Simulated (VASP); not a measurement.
**SiO2: relaxation of cell and atoms with PBEsol**

The system is SiO2.

```
Si O
1.0
     4.98200    0.00000    0.00000
     0.00000    4.98200    0.00000
     0.00000    0.00000    6.96300
Si O
4 8
Direct
  0.29897 0.29897 0.00000
  0.20103 0.79897 0.25000
  0.70103 0.70103 0.50000
  0.79897 0.20103 0.75000
  0.23989 0.10347 0.17813
  0.39653 0.73989 0.42813
  0.76011 0.89653 0.67813
  0.60347 0.26011 0.92813
  0.73989 0.39653 0.57187
  0.89653 0.76011 0.32187
  0.26011 0.60347 0.07187
  0.10347 0.23989 0.82187
```

| Quantity | Value |
| --- | --- |
| Program | VASP 6.6.1 |
| Task | relaxation of cell and atoms |
| Functional | PBEsol |
| Potentials or basis | VASP PAW PBE potentials, release 64 (Si, O) |
| Cutoff | 600 eV |
| k mesh | 6 × 6 × 4 |
| Occupations | gaussian, width 0.02 eV |
| Spin | no spin polarisation |
| Dipole correction | no |
| Further INCAR settings | ALGO = Normal; EDIFF = 1e-06; IBRION = 2; EDIFFG = -0.005; NSW = 100; ISIF = 3 |

| Quantity | Value |
| --- | --- |
| Relaxed volume | 14.73 Å³/atom |
| Relaxed cell | a = 5.025 Å, b = 5.025 Å, c = 7.000 Å, α = 90.00°, β = 90.00°, γ = 90.00° |
| Space group after relaxing (to 0.1 Å) | P4_12_12 (No. 92) |
| Energy gained by relaxing | 4.9 meV/atom |
| Ionic steps | 18 |
| Pressure after relaxing | 0.0 GPa |
| Largest force after relaxing | 0.004 eV/Å |
| Band gap on the k mesh | 5.57 eV |

Forces in eV/Å, atoms in the order of the input:
```
Si   0.001  0.001  0.000
Si  -0.001  0.001  0.000
Si  -0.001 -0.001  0.000
Si   0.001 -0.001  0.000
O    0.001 -0.003  0.002
O    0.003  0.001  0.002
O   -0.001  0.003  0.002
O   -0.003 -0.001  0.002
O    0.001  0.003 -0.002
O    0.003 -0.001 -0.002
O   -0.001 -0.003 -0.002
O   -0.003  0.001 -0.002
```

Step by step:
```csv
step,energy change (eV),largest force (eV/Å),pressure (GPa),volume (Å³)
1,0.0000,0.3186,4.28,172.82
2,0.0795,0.6074,-5.49,182.63
3,-0.0573,0.1328,0.17,176.57
4,-0.0573,0.1275,0.24,176.50
5,-0.0496,0.3473,-0.48,177.25
6,-0.0588,0.0153,0.04,176.71
7,-0.0588,0.0177,0.03,176.72
8,-0.0589,0.0127,-0.05,176.80
9,-0.0590,0.0102,-0.13,176.89
10,-0.0591,0.0060,-0.07,176.84
11,-0.0591,0.0076,0.02,176.76
12,-0.0591,0.0075,0.02,176.76
13,-0.0591,0.0067,0.00,176.77
14,-0.0591,0.0069,0.01,176.76
15,-0.0592,0.0057,0.01,176.76
16,-0.0592,0.0110,0.00,176.76
17,-0.0592,0.0065,0.00,176.76
18,-0.0592,0.0037,-0.01,176.77
```

Final structure:
```
CELL_PARAMETERS angstrom
5.02519 0.00000 0.00000
0.00000 5.02519 0.00000
0.00000 0.00000 6.99998
ATOMIC_POSITIONS crystal
Si 0.29919 0.29919 0.00000
Si 0.20081 0.79919 0.25000
Si 0.70081 0.70081 0.50000
Si 0.79919 0.20081 0.75000
O 0.23923 0.10360 0.17894
O 0.39640 0.73923 0.42894
O 0.76077 0.89640 0.67894
O 0.60360 0.26077 0.92894
O 0.73923 0.39640 0.57106
O 0.89640 0.76077 0.32106
O 0.26077 0.60360 0.07106
O 0.10360 0.23923 0.82106
```

Levels at points of the mesh, in eV from the valence-band top:
| k point | band 28 | band 29 | band 30 | band 31 | band 32 | band 33 | band 34 | band 35 | band 36 | band 37 |
| --- | --- | --- | --- | --- | --- | --- | --- | --- | --- | --- |
| (0.00, 0.00, 0.00) | -1.22 | -0.67 | -0.28 | -0.28 | 0.00 | 5.57 | 8.63 | 8.63 | 9.00 | 9.00 |
| (0.50, 0.00, 0.00) | -1.01 | -0.64 | -0.64 | -0.48 | -0.48 | 7.57 | 7.57 | 9.09 | 9.09 | 9.56 |
| (0.50, 0.50, 0.00) | -1.32 | -0.59 | -0.59 | -0.54 | -0.54 | 8.55 | 8.55 | 8.64 | 8.64 | 9.62 |
| (0.00, 0.00, 0.50) | -0.80 | -0.52 | -0.52 | -0.39 | -0.39 | 6.80 | 6.80 | 9.23 | 9.23 | 9.40 |
| (0.50, 0.00, 0.50) | -0.99 | -0.92 | -0.92 | -0.17 | -0.17 | 7.82 | 7.82 | 8.85 | 8.85 | 9.15 |
| (0.50, 0.50, 0.50) | -1.34 | -0.63 | -0.63 | -0.63 | -0.63 | 9.05 | 9.05 | 9.05 | 9.05 | 9.63 |

Wall time 22 min on 1 thread of AMD EPYC 7R13 Processor (Zen 3), with other jobs on the host, peak memory 0.37 GiB.

Caveat: the PAW data sets were made with another functional, which shifts forces and pressure a little. Zero-point motion and thermal expansion aren't in these numbers.
